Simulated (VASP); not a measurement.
# AgBr (Fm-3m) in VASP: a series of runs

The runs below take AgBr through single point, with LDA.

Program: VASP 6.6.1. These are calculated values, not measurements. Logs are shortened: lines on timing, memory, paths and dates and some standing lists are left out, and cuts for length are marked.

### Step 1. The cell of the first run

Symmetry: Fm-3m, No. 225, cubic system. The conventional cell has a = 5.740 Å, b = 5.740 Å, c = 5.740 Å, α = 90.00°, β = 90.00°, γ = 90.00°. Ag (site symmetry m-3m) has 6 Br at 2.87 Å within 3.8 Å. Within 3.8 Å of Br (site symmetry m-3m) lie 6 Ag at 2.87 Å.

### Step 2. Single point, LDA

Input file INCAR:

```
SYSTEM = AgBr
ALGO = Normal
EDIFF = 1E-6
ENCUT = 500
GGA_COMPAT = .FALSE.
ISIF = 2
ISMEAR = 0
LASPH = .TRUE.
LCHARG = .TRUE.
LELF = .TRUE.
LREAL = .FALSE.
LVHAR = .TRUE.
LWAVE = .FALSE.
NBANDS = 16
NELM = 120
PREC = Accurate
SIGMA = 0.01
```

Input file KPOINTS:

```
k-points
0
G
  6 6 6
  0 0 0
```

Input file POSCAR:

```
AgBr
1.0
    0.0000000000      2.8701500000      2.8701500000
    2.8701500000      0.0000000000      2.8701500000
    2.8701500000      2.8701500000      0.0000000000
Ag Br
1 1
Direct
    0.0000000000      0.0000000000      0.0000000000
    0.5000000000      0.5000000000      0.5000000000
```

Potentials or basis: VASP PAW LDA potentials, release 64 (Ag, Br).

Run with:

```
> cat potpaw_LDA.64/Ag/POTCAR potpaw_LDA.64/Br/POTCAR > POTCAR
> mpirun -np 1 vasp_std > vasp.out
```

OUTCAR:

```text
SYSTEM = AgBr
   EDIFF = 1E-6
   ENCUT = 500
   ISIF = 2
   ISMEAR = 0
   LASPH = .TRUE.
   LREAL = .FALSE.
   NELM = 120
   PREC = Accurate

 ion  position               nearest neighbor table
   1  0.000  0.000  0.000-   2 2.87   2 2.87   2 2.87   2 2.87   2 2.87   2 2.87
   2  0.500  0.500  0.500-   1 2.87   1 2.87   1 2.87   1 2.87   1 2.87   1 2.87

  LATTYP: Found a face centered cubic cell.
 ALAT       =     5.7403000000

  Lattice vectors:

 A1 = (   0.0000000000,   2.8701500000,   2.8701500000)
 A2 = (   2.8701500000,   0.0000000000,   2.8701500000)
 A3 = (   2.8701500000,   2.8701500000,   0.0000000000)

Analysis of symmetry for initial positions (statically):
=====================================================================
 Subroutine PRICEL returns:
 Original cell was already a primitive cell.

 Routine SETGRP: Setting up the symmetry group for a
 face centered cubic supercell.

 Subroutine GETGRP returns: Found 48 space group operations
 (whereof 48 operations were pure point group operations)
 out of a pool of 48 trial point group operations.

The static configuration has the point symmetry O_h .

Analysis of symmetry for dynamics (positions and initial velocities):
=====================================================================
 Subroutine PRICEL returns:
 Original cell was already a primitive cell.

 Routine SETGRP: Setting up the symmetry group for a
 face centered cubic supercell.

 Subroutine GETGRP returns: Found 48 space group operations
 (whereof 48 operations were pure point group operations)
 out of a pool of 48 trial point group operations.

The dynamic configuration has the point symmetry O_h .

 Subroutine INISYM returns: Found 48 space group operations
 (whereof 48 operations are pure point group operations),
 and found     1 'primitive' translations

----------------------------------------------------------------------------------------

                                     Primitive cell

  volume of cell :      47.2872

  direct lattice vectors                    reciprocal lattice vectors
     0.000000000  2.870150000  2.870150000    -0.174206923  0.174206923  0.174206923
     2.870150000  0.000000000  2.870150000     0.174206923 -0.174206923  0.174206923
     2.870150000  2.870150000  0.000000000     0.174206923  0.174206923 -0.174206923

  length of vectors
     4.059005056  4.059005056  4.059005056     0.301735242  0.301735242  0.301735242

  position of ions in fractional coordinates (direct lattice)
     0.000000000  0.000000000  0.000000000
     0.500000000  0.500000000  0.500000000

  ion indices of the primitive-cell ions
   primitive index   ion index
                 1           1
                 2           2

----------------------------------------------------------------------------------------

 KPOINTS: k-points

Automatic generation of k-mesh.
 Grid dimensions read from file:
 generate k-points for:    6    6    6

 Generating k-lattice:

  Cartesian coordinates                     Fractional coordinates (reciprocal lattice)
    -0.029034487  0.029034487  0.029034487     0.166666667  0.000000000  0.000000000
     0.029034487 -0.029034487  0.029034487     0.000000000  0.166666667  0.000000000
     0.029034487  0.029034487 -0.029034487     0.000000000  0.000000000  0.166666667

  Length of vectors
     0.050289207  0.050289207  0.050289207

  Shift w.r.t. Gamma in fractional coordinates (k-lattice)
     0.000000000  0.000000000  0.000000000

 Subroutine IBZKPT returns following result:
 ===========================================

 Found     16 irreducible k-points:

 Following reciprocal coordinates:
            Coordinates               Weight
  0.000000  0.000000  0.000000      1.000000
  0.166667  0.000000  0.000000      8.000000
  0.333333  0.000000  0.000000      8.000000
  0.500000  0.000000  0.000000      4.000000
  0.166667  0.166667  0.000000      6.000000
  0.333333  0.166667  0.000000     24.000000
[... 8 lines left out ...]
 -0.333333  0.333333  0.166667     24.000000
 -0.333333  0.500000  0.166667     12.000000
   k-points           NKPTS =     16   k-points in BZ     NKDIM =     16   number of bands    NBANDS=     16
   number of dos      NEDOS =    301   number of ions     NIONS =      2
   total plane-waves  NPLWV =  27000
   dimension x,y,z NGX =    30 NGY =   30 NGZ =   30
   dimension x,y,z NGXF=    60 NGYF=   60 NGZF=   60
   ions per type =               1   1
   NGX,Y,Z   is equivalent  to a cutoff of  12.29, 12.29, 12.29 a.u.
   NGXF,Y,Z  is equivalent  to a cutoff of  24.57, 24.57, 24.57 a.u.
 SYSTEM =  AgBr
   PREC   = accura    normal or accurate (medium, high low for compatibility)
   ISTART =      0    job   : 0-new  1-cont  2-samecut
   ICHARG =      2    charge: 1-file 2-atom 10-const
   ISPIN  =      1    spin polarized calculation?
   LNONCOLLINEAR =      F non collinear calculations
   LSORBIT =      F    spin-orbit coupling
   LASPH  =      T    aspherical Exc in radial PAW
   ENCUT  =  500.0 eV  36.75 Ry    6.06 a.u.   7.40  7.40  7.40*2*pi/ulx,y,z
   NELM   =    120;   NELMIN=  2; NELMDL= -5     # of ELM steps
   EDIFF  = 0.1E-05   stopping-criterion for ELM
   LREAL  =      F    real-space projection
   EDIFFG = 0.1E-04   stopping-criterion for IOM
   NSW    =      0    number of steps for IOM
   IBRION =     -1    ionic relax: 0-MD 1-quasi-New 2-CG
   NFREE  =      0    steps in history (QN), initial steepest desc. (CG)
   ISIF   =      2    stress and relaxation
   ISYM   =      2    0-nonsym 1-usesym 2-fastsym
   POTIM  = 0.5000    time-step for ionic-motion
   TEBEG  =    0.0;   TEEND  =   0.0 temperature during run
   PSTRESS=    0.0 pullay stress
   NELECT =      18.0000    total number of electrons
   NUPDOWN=      -1.0000    fix difference up-down
   EMIN   =  10.00;   EMAX   =-10.00  energy-range for DOS
   EFERMI =   0.00;   METHOD = LEGACY
   ISMEAR =     0;   SIGMA  =   0.01  broadening in eV -4-tet -1-fermi 0-gaus
   EFERMI_NEDOS =   21; number of points for ismear=-14 and -15
   IALGO  =     38    algorithm
   IMIX   =      4    mixing-type and parameters
     AMIX     =   0.40;   BMIX     =  1.00
     AMIX_MAG =   1.60;   BMIX_MAG =  1.00
  volume/ion in A,a.u.               =      23.64       159.55
  Fermi-wavevector in a.u.,A,eV,Ry     =   1.186454  2.242074 19.152570  1.407674
  Thomas-Fermi vector in A             =   2.322627
   LORBIT       =      0    0 simple, 1 ext, 2 COOP (PROOUT), +10 PAW based schemes
   GGA     = CA    functional components
   LHFCALC =     F    Hartree Fock is set to
   AEXX    =    0.0000 exact exchange contribution
   IVDW    =     0    specifies the selected vdW correction
   LEPSILON=     F    determine dielectric tensor
   LRPA    =     F    only Hartree local field effects (RPA)
 non-spin polarized calculation
 Gauss-broadening in eV      SIGMA  =   0.01
  energy-cutoff  :      500.00
  volume of cell :       47.29
 maximum number of plane-waves:      1243
 NGX is ok and might be reduce to    30

 number of electron      18.0000002 magnetization

 Free energy of the ion-electron system (eV)
  ---------------------------------------------------
  ext. energy  EPLUGINS =         0.00000000
  ---------------------------------------------------
  free energy    TOTEN  =        -6.35907811 eV

  energy without entropy =       -6.35907811  energy(sigma->0) =       -6.35907811

 E-fermi :   3.5577     XC(G=0): -10.2737

 val. band max:        3.4942083672   @ k =   0.5000   0.0000   0.0000
 cond. band min:       3.9031755593   @ k =   0.0000   0.0000   0.0000
 fundamental gap:      0.4089671920
 Fermi energy:         3.5576990967

 k-point     1 :       0.0000    0.0000    0.0000
  band No.  band energies     occupation
      1     -11.6013      2.00000
      2       0.6268      2.00000
      3       0.6268      2.00000
      4       0.6277      2.00000
      5       0.6277      2.00000
      6       0.6277      2.00000
[... 8 lines left out ...]
     15      15.0126      0.00000
     16      15.0126      0.00000

 k-point     2 :       0.1667    0.0000    0.0000
  band No.  band energies     occupation
      1     -11.4948      2.00000
      2      -0.0325      2.00000
      3       0.0606      2.00000
      4       0.0606      2.00000
      5       0.7034      2.00000
      6       0.7034      2.00000
[... 8 lines left out ...]
     15      14.3381      0.00000
     16      14.4739      0.00000

 k-point     3 :       0.3333    0.0000    0.0000
  band No.  band energies     occupation
      1     -11.2665      2.00000
      2      -1.3326      2.00000
      3      -0.5219      2.00000
      4      -0.5219      2.00000
      5       0.8612      2.00000
      6       0.8612      2.00000
[... 8 lines left out ...]
     15      15.4396      0.00000
     16      15.4396      0.00000

 k-point     4 :       0.5000    0.0000    0.0000
  band No.  band energies     occupation
      1     -11.1434      2.00000
      2      -1.8640      2.00000
      3      -0.7329      2.00000
      4      -0.7329      2.00000
      5       0.9435      2.00000
      6       0.9435      2.00000
[... 8 lines left out ...]
     15      16.6313      0.00000
     16      16.6313      0.00000

 k-point     5 :       0.1667    0.1667    0.0000
  band No.  band energies     occupation
      1     -11.4654      2.00000
      2      -0.5593      2.00000
      3       0.4596      2.00000
      4       0.4596      2.00000
      5       0.5556      2.00000
      6       0.6676      2.00000
[... 8 lines left out ...]
     15      16.7387      0.00000
     16      16.8667      0.00000

 k-point     6 :       0.3333    0.1667    0.0000
  band No.  band energies     occupation
      1     -11.2906      2.00000
      2      -1.1313      2.00000
      3      -0.2118      2.00000
      4      -0.0967      2.00000
      5       0.6813      2.00000
      6       0.8779      2.00000
[... 8 lines left out ...]
     15      16.5946      0.00000
     16      16.6267      0.00000

 k-point     7 :       0.5000    0.1667    0.0000
  band No.  band energies     occupation
      1     -11.1365      2.00000
      2      -1.5434      2.00000
      3      -0.6938      2.00000
      4      -0.5711      2.00000
      5       0.8581      2.00000
      6       0.9645      2.00000
[... 8 lines left out ...]
     15      16.8999      0.00000
     16      17.3283      0.00000

 k-point     8 :      -0.3333    0.1667    0.0000
  band No.  band energies     occupation
      1     -11.1698      2.00000
      2      -1.4949      2.00000
      3      -0.6789      2.00000
      4      -0.4642      2.00000
      5       0.8810      2.00000
      6       0.9217      2.00000
[... 8 lines left out ...]
     15      16.3027      0.00000
     16      16.9876      0.00000

 k-point     9 :      -0.1667    0.1667    0.0000
  band No.  band energies     occupation
      1     -11.3529      2.00000
      2      -0.8889      2.00000
      3      -0.4303      2.00000
      4       0.0802      2.00000
      5       0.7477      2.00000
      6       0.8377      2.00000
[... 8 lines left out ...]
     15      16.0925      0.00000
     16      16.1428      0.00000

 k-point    10 :       0.3333    0.3333    0.0000
  band No.  band energies     occupation
      1     -11.2189      2.00000
      2      -1.1558      2.00000
      3       0.4128      2.00000
      4       0.4255      2.00000
      5       0.4255      2.00000
      6       0.7500      2.00000
[... 8 lines left out ...]
     15      17.6446      0.00000
     16      19.0539      0.00000

 k-point    11 :       0.5000    0.3333    0.0000
  band No.  band energies     occupation
      1     -11.1213      2.00000
      2      -0.9849      2.00000
      3      -0.2909      2.00000
      4      -0.0858      2.00000
      5       0.6779      2.00000
      6       1.0061      2.00000
[... 8 lines left out ...]
     15      17.6272      0.00000
     16      18.4340      0.00000

 k-point    12 :      -0.3333    0.3333    0.0000
  band No.  band energies     occupation
      1     -11.0962      2.00000
      2      -1.1412      2.00000
      3      -0.5891      2.00000
      4      -0.5377      2.00000
      5       0.8650      2.00000
      6       0.9600      2.00000
[... 8 lines left out ...]
     15      15.7344      0.00000
     16      18.9365      0.00000

 k-point    13 :       0.5000    0.5000    0.0000
  band No.  band energies     occupation
      1     -11.1129      2.00000
      2      -0.8456      2.00000
      3       0.3421      2.00000
      4       0.6375      2.00000
      5       0.6375      2.00000
      6       0.7916      2.00000
[... 8 lines left out ...]
     15      18.3761      0.00000
     16      18.3762      0.00000

 k-point    14 :       0.5000    0.3333    0.1667
  band No.  band energies     occupation
      1     -11.1623      2.00000
      2      -1.2425      2.00000
      3      -0.5185      2.00000
      4      -0.1862      2.00000
      5       0.8302      2.00000
      6       0.9420      2.00000
[... 8 lines left out ...]
     15      17.2507      0.00000
     16      18.4379      0.00000

 k-point    15 :      -0.3333    0.3333    0.1667
  band No.  band energies     occupation
      1     -11.0962      2.00000
      2      -1.1464      2.00000
      3      -0.5884      2.00000
      4      -0.5501      2.00000
      5       0.8958      2.00000
      6       0.9636      2.00000
[... 8 lines left out ...]
     15      16.1001      0.00000
     16      18.1006      0.00000

 k-point    16 :      -0.3333    0.5000    0.1667
  band No.  band energies     occupation
      1     -11.0885      2.00000
      2      -0.7055      2.00000
      3      -0.5653      2.00000
      4      -0.2439      2.00000
      5       1.0512      2.00000
      6       1.0518      2.00000
[... 8 lines left out ...]
     15      17.0258      0.00000
     16      18.3479      0.00000

------------------------ aborting loop because EDIFF is reached ----------------------------------------

  FORCE on cell =-STRESS in cart. coord.  units (eV):
  Direction    XX          YY          ZZ          XY          YZ          ZX
  --------------------------------------------------------------------------------------
  -------------------------------------------------------------------------------------
  Total       -1.2149265     -1.2149265     -1.2149265      0.0000000     -0.0000000     -0.0000000
  in kB      -41.1639270    -41.1639270    -41.1639270      0.0000000     -0.0000000     -0.0000000
  external PRESSURE =     -41.1639270 kB  Pullay stress =       0.0000000 kB

 VOLUME and BASIS-vectors are now :
 -----------------------------------------------------------------------------
  energy-cutoff  :      500.00
  volume of cell :       47.29
      direct lattice vectors                 reciprocal lattice vectors
     0.000000000  2.870150000  2.870150000    -0.174206923  0.174206923  0.174206923
     2.870150000  0.000000000  2.870150000     0.174206923 -0.174206923  0.174206923
     2.870150000  2.870150000  0.000000000     0.174206923  0.174206923 -0.174206923

 POSITION                                       TOTAL-FORCE (eV/Angst)
 -----------------------------------------------------------------------------------
      0.00000      0.00000      0.00000        -0.000000      0.000000      0.000000
      2.87015      2.87015      2.87015         0.000000     -0.000000     -0.000000
 -----------------------------------------------------------------------------------
    total drift:                               -0.000000      0.000000      0.000000

  FREE ENERGIE OF THE ION-ELECTRON SYSTEM (eV)
  ---------------------------------------------------
  free  energy   TOTEN  =        -6.3590781114 eV

  energy  without entropy=       -6.3590781114  energy(sigma->0) =       -6.35907811
```

It took 12 s on 1 thread of Intel Xeon Platinum 8375C at 2.90GHz (Ice Lake), shared host; peak memory 0.15 GiB.

Results:

```
Free energy            : -6.3591 eV
Pressure               : -4.1 GPa
Band gap on the k mesh : 0.41 eV (least direct gap 2.34 eV)
```

Levels at points of the mesh, in eV from the valence-band top:
```
           k point  band 7  band 8  band 9  band 10  band 11  band 12
(0.00, 0.00, 0.00)   -1.93   -1.93   -1.93     0.41     9.83     9.83
(0.50, 0.00, 0.00)   -2.21    0.00    0.00     3.50     6.41     6.58
(0.50, 0.50, 0.00)   -2.44   -2.44   -2.35     1.37     6.92     8.84
```

Caveat: the cell stands under tension; semilocal functionals underestimate gaps, and a narrow one can read as zero. A k mesh can miss the band edges.

### Step 3. Single point, LDA, non-collinear spin, zero start, spin-orbit coupling

Input file INCAR:

```
SYSTEM = AgBr
PREC     = Accurate       ! precision mode
ENCUT    = 500            ! plane-wave cutoff, eV
EDIFF    = 1E-6           ! SCF threshold, eV
ISMEAR   = 0              ! smearing method
SIGMA    = 0.01           ! smearing width, eV
LREAL    = .FALSE.        ! projectors in reciprocal space
LASPH    = .TRUE.         ! aspherical terms in the spheres
NELM     = 200            ! most SCF steps
ALGO     = Normal         ! electronic algorithm
ISIF     = 2              ! what is computed and relaxed
LWAVE    = .FALSE.        ! write WAVECAR
LCHARG   = .FALSE.        ! write CHGCAR
LNONCOLLINEAR= .TRUE.         ! non-collinear magnetism
MAGMOM   = 0 0 0 0 0 0    ! initial moments
LORBIT   = 11             ! projections on sites
LSORBIT  = .TRUE.         ! spin-orbit coupling
GGA_COMPAT= .FALSE.      
LORBMOM  = .TRUE.       
LMAXMIX  = 4              ! l up to which the mixer works
GGA      = CA             ! functional
NBANDS   = 30             ! bands
```

Input file KPOINTS:

```
Automatic mesh
0
G
  6 6 6
  0 0 0
```

POSCAR is that of step 2.

Potentials or basis: VASP PAW LDA potentials, release 64 (Ag, Br).

Run with:

```
> cat potpaw_LDA.64/Ag/POTCAR potpaw_LDA.64/Br/POTCAR > POTCAR
> mpirun -np 1 vasp_ncl > vasp.out
```

It took 45 s on 1 thread of Intel Xeon Platinum 8375C at 2.90GHz (Ice Lake), shared host; peak memory 0.24 GiB.

The run converged. Its results:

| Quantity | Value |
| --- | --- |
| Free energy | -6.4103 eV |
| Pressure | -4.1 GPa |
| Net moment | 0.00 μB per cell |
| Valence electrons inside the program's atomic spheres | Ag 9.73; Br 4.81 |

Moments on the atoms (μB; x, y, z):
```
Ag  0.00 0.00 0.00
Br  0.00 0.00 0.00
```

Caveat: the cell stands under tension.
